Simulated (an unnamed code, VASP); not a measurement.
## One calculation of Mo, two programs

POSCAR

```
Mo
1.0
   -1.6966800000      1.6966800000      1.5081600000
    1.6966800000     -1.6966800000      1.5081600000
    1.6966800000      1.6966800000     -1.5081600000
Mo
1
Direct
    0.0000000000      0.0000000000      0.0000000000
```

INCAR.step1

```
PREC = Accurate
ENCUT = 520
ISMEAR = 0
SIGMA = 0.15
LREAL = False
LASPH = True
NELM = 60
NBANDS = 13
GGA = PE
ALGO = Normal
EDIFF = 1E-4
LWAVE = True
LCHARG = False
```

Contents of INCAR.step2:

```
PREC = Accurate
ENCUT = 520
EDIFF = 1E-6
ISMEAR = 0
SIGMA = 0.15
LREAL = False
LASPH = True
NELM = 60
ALGO = Normal
ISIF = 2
LWAVE = False
LCHARG = False
METAGGA = R2SCAN
LMIXTAU = True
NBANDS = 13
ISTART = 1
```

KPOINTS

```
Automatic mesh
0
Gamma
  22 22 22
```

Input for the unnamed code:

```yaml
crystal:
  lattice:
    - [-1.69668, 1.69668, 1.50816]
    - [1.69668, -1.69668, 1.50816]
    - [1.69668, 1.69668, -1.50816]
  atoms:
    - { symbol: Mo, position: [0.0, 0.0, 0.0] }
basis:
  ecutwfc: 500
kpoints:
  mp_grid: { grid: [22, 22, 22] }
hamiltonian:
  xc: r2scan
scf:
  occupations: { method: gaussian, width: 0.15 }
output:
  forces: true
  stress: true
  eigenvalues: true
```

Change from the starting cell: strain +0.080 along x and y, -0.040 along z, atoms carried along.

Alike in both runs: task single point; functional r2SCAN; k mesh 22 × 22 × 22; occupations gaussian, width 0.15 eV; no spin polarisation.

|  | VASP | unnamed code |
| --- | --- | --- |
| version | VASP 6.6.1 | unnamed code |
| potentials or method | VASP PAW PBE potentials, release 64 (Mo_sv) | scalar-relativistic, plane waves, PAW |
| plane-wave cutoff (eV) | 520 | 500 |
| valence electrons in the cell | 14 | 14 |

```tsv
	VASP	unnamed code	unnamed code less VASP
gap on the k mesh at the Fermi level (eV)	none	none	-
pressure (GPa)	-20.5	-21.2	-0.69
traceless stress, the component that is largest in VASP (GPa)	18.66	18.65	-0.012
```

VASP's potentials were made for PBE, not for r2SCAN. A gap of «none» marks a metal or a gap that the smearing closes.

Cost of the runs:

- unnamed code: 21 s of wall time on 1 thread of an Arm Neoverse V1, started by `dft run input.yaml --threads 1 --pin off --max-ram 2560MiB --backend cpu --events-out ev --progress --plain --runs-dir out`.

Each run was timed once on a host shared with other jobs, which can slow it. A time includes anything else that the run computed. The unnamed code was a development build.
